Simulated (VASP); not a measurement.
A run of VASP 6.6.1:

File INCAR:

```
PREC = Accurate
ENCUT = 750
EDIFF = 1E-7
ISMEAR = 0
SIGMA = 0.01
LREAL = F
LASPH = T
NELM = 120
ALGO = Normal
ISIF = 3
LWAVE = F
LCHARG = F
GGA = PE
IBRION = 2
NSW = 60
EDIFFG = -0.02
GGA_COMPAT = F
NELMIN = 4
```

File KPOINTS:

```
regular mesh
0
Gamma
  5 5 5
```

Contents of POSCAR:

```
LiCl
1.0
    0.0000000000      2.5647700000      2.5647700000
    2.5647700000      0.0000000000      2.5647700000
    2.5647700000      2.5647700000      0.0000000000
Li Cl
1 1
Direct
    0.0000000000      0.0000000000      0.0000000000
    0.5000000000      0.5000000000      0.5000000000
```

Potentials or basis: VASP PAW PBE potentials, release 64 (Li_sv, Cl).

Command:

```bash
$ cat potpaw_PBE.64/Li_sv/POTCAR potpaw_PBE.64/Cl/POTCAR > POTCAR
$ mpirun -np 1 vasp_std > vasp.out
```

Hardware: 1 thread of Intel(R) Xeon(R) Processor (Emerald Rapids), with other jobs on the host.

How long does it take, and how much memory?

It took 11 s on 1 thread of Intel(R) Xeon(R) Processor (Emerald Rapids), on a shared host, peak memory 0.17 GiB. Counts: scf iterations 19, k points 10, ion steps 2.
